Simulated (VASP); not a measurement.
Wanted: the native input for a VASP 6.6.1 run.

| Property | Result |
| --- | --- |
| Task | single point |
| Functional | PBEsol |
| Potentials or basis | VASP PAW PBE potentials, release 64 (Zn) |
| Cutoff | 500 eV |
| k mesh | 20 × 20 × 20 |
| Occupations | gaussian, width 0.1 eV |
| Spin | no spin polarisation |
| Dipole correction | no |
| Further INCAR settings | ALGO = Normal; EDIFF = 1e-06; NBANDS = 12 |

The structure of Zn lies in POSCAR:

```
Zn
1.0
   -1.5287305985      1.5287305985      1.5287305985
    1.5287305985     -1.5287305985      1.5287305985
    1.5287305985      1.5287305985     -1.5287305985
Zn
1
Direct
    0.0000000000      0.0000000000      0.0000000000
```

This isn't the form of Zn at room conditions, which is hcp.

One way to write it, as run:

INCAR

```
ALGO     = Normal         # electronic algorithm
EDIFF    = 1E-6           # SCF threshold, eV
ENCUT    = 500            # plane-wave cutoff, eV
GGA      = PS             # functional
GGA_COMPAT= F            
ISIF     = 2              # what is computed and relaxed
ISMEAR   = 0              # smearing method
LASPH    = T              # aspherical terms in the spheres
LCHARG   = F              # write CHGCAR
LREAL    = F              # projectors in reciprocal space
LWAVE    = F              # write WAVECAR
NBANDS   = 12             # bands
NELM     = 120            # most SCF steps
PREC     = Accurate       # precision mode
SIGMA    = 0.1            # smearing width, eV
```

KPOINTS

```
k-points
0
Gamma
  20 20 20
```

Potentials or basis: VASP PAW PBE potentials, release 64 (Zn).

Command:

```sh
$ cat potpaw_PBE.64/Zn/POTCAR > POTCAR
$ mpirun -np 1 vasp_std > vasp.out
```

Results of the run:

The pressure is 0.5 GPa and the band gap on the k mesh is zero (bands 6 and 7 overlap by 5.15 eV).

Caveat: the PAW data sets were made with another functional, which shifts forces and pressure a little.

Wall time 30 s on 1 thread of Intel Xeon 8481C (shared host), peak memory 0.15 GiB.
